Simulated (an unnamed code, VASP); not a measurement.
Two plane-wave programs on ZnCu

The input INCAR:

```
ALGO     = Fast           # electronic algorithm
EDIFF    = 1E-6           # SCF threshold, eV
ENCUT    = 520            # plane-wave cutoff, eV
GGA      = PE             # functional
ISIF     = 2              # what is computed and relaxed
ISMEAR   = 0              # smearing method
LASPH    = True           # aspherical terms in the spheres
LCHARG   = False          # write CHGCAR
LREAL    = False          # projectors in reciprocal space
LWAVE    = False          # write WAVECAR
NBANDS   = 18             # bands
NELM     = 60             # most SCF steps
PREC     = Accurate       # precision mode
SIGMA    = 0.15           # smearing width, eV
```

Contents of KPOINTS:

```
k-points
0
Gamma
  16 16 16
```

POSCAR

```
ZnCu
1.0
    2.9450000000      0.0000000000      0.0000000000
    0.0000000000      2.9450000000      0.0000000000
    0.0000000000      0.0000000000      2.7977500000
Zn Cu
1 1
Direct
    0.5000000000      0.5000000000      0.5000000000
    0.0000000000      0.0000000000      0.0000000000
```

Input for the unnamed code:

```yaml
crystal:
  lattice:
    - [2.945, 0.0, 0.0]
    - [0.0, 2.945, 0.0]
    - [0.0, 0.0, 2.79775]
  atoms:
    - { symbol: Zn, position: [0.5, 0.5, 0.5] }
    - { symbol: Cu, position: [0.0, 0.0, 0.0] }
basis:
  ecutwfc: 420
kpoints:
  mp_grid: { grid: [16, 16, 16] }
hamiltonian:
  xc: pbe
scf:
  occupations: { method: gaussian, width: 0.15 }
output:
  forces: true
  stress: true
  eigenvalues: true
```

Change from the starting cell: strain +0.000 along x and y, -0.050 along z, atoms carried along.

Alike in both runs: task single point; functional PBE; k mesh 16 × 16 × 16; occupations gaussian, width 0.15 eV; no spin polarisation.

```csv
,VASP,unnamed code
version,VASP 6.6.1,unnamed code
potentials or method,"VASP PAW PBE potentials, release 64 (Zn, Cu)","scalar-relativistic, plane waves, PAW"
plane-wave cutoff (eV),520,420
valence electrons in the cell,23,31
```

```tsv
	VASP	unnamed code	unnamed code less VASP
gap on the k mesh at the Fermi level (eV)	none	none	-
pressure (GPa)	10.7	9.7	-0.99
traceless stress, the component that is largest in VASP (GPa)	0.78	0.74	-0.038
```

A gap of «none» marks a metal or a gap that the smearing closes. VASP's potentials hold 23 valence electrons a cell and the unnamed code's 31, so a difference there can come from the potentials and not from the codes.

Time and hardware:

|  | unnamed code | VASP |
| --- | --- | --- |
| wall time | 11 s | not given |
| run on | 1 thread | 1 core |
| processor | Arm Neoverse V1 | AMD EPYC 7571 |
| launch command | `dft run input.yaml --threads 1 --pin off --max-ram 2560MiB --backend cpu --events-out ev --progress --plain --runs-dir out` | `mpirun -np 1 vasp_std > vasp.out` |

Each time is that of a single run on a shared host, so it is rough. A time includes anything else that the run computed. The unnamed code was a development build.
